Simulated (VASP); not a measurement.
A run of VASP 6.6.1 is set up as follows.

Contents of INCAR:

```
PREC = Accurate
ENCUT = 520
EDIFF = 1E-6
ISMEAR = 0
SIGMA = 0.04
LREAL = F
LASPH = T
NELM = 120
ALGO = Normal
ISIF = 2
LWAVE = F
LCHARG = T
LDIPOL = T
IDIPOL = 3
DIPOL = 0.5 0.5 0.503
GGA = PE
LELF = T
LVHAR = T
LVACPOTAV = T
NBANDS = 33
GGA_COMPAT = F
NELMDL = -8
```

Contents of KPOINTS:

```
regular mesh
0
Gamma
  12 12 1
```

File POSCAR:

```
Ti2SiC2O2
1.0
    3.0455690678      0.0000000000      0.0000000000
   -1.5227845339      2.6375401817      0.0000000000
    0.0000000000      0.0000000000     22.6000000000
Si C O Ti
1 2 2 2
Direct
    0.3333333333      0.6666666667      0.3338206857
    0.6666666667      0.3333333333      0.3335455580
    0.6666666667      0.3333333333      0.5700554105
    0.0000000000      0.0000000000      0.4733219434
    0.3333333333      0.6666666667      0.6666933508
    0.3333333333      0.6666666667      0.5126167824
    0.0000000000      0.0000000000      0.6276453844
```

Potentials or basis: VASP PAW PBE potentials, release 64 (Si, C, O, Ti_sv).

Run with:

```bash
$ cat potpaw_PBE.64/Si/POTCAR potpaw_PBE.64/C/POTCAR potpaw_PBE.64/O/POTCAR potpaw_PBE.64/Ti_sv/POTCAR > POTCAR
$ mpirun -np 1 vasp_std > vasp.out
```

**Question.** What does it give for the band gap on the k mesh?

**Answer.** 0.06 eV (least direct gap 0.62 eV).

**Question.** What does it give for the largest force?

**Answer.** 0.316 eV/Å.

Forces on the atoms (eV/Å):
```
Si   0.000  0.000 -0.064
C    0.000  0.000 -0.055
C    0.000  0.000 -0.001
O    0.000  0.000 -0.274
O    0.000  0.000  0.316
Ti   0.000  0.000  0.253
Ti   0.000  0.000 -0.176
```

The PBE single point behind this (7 atoms in its input) took 3.8 min of wall time on one MPI rank of Intel Xeon Platinum 8259CL (Skylake/Cascade Lake). The host was shared, so the time is rough.
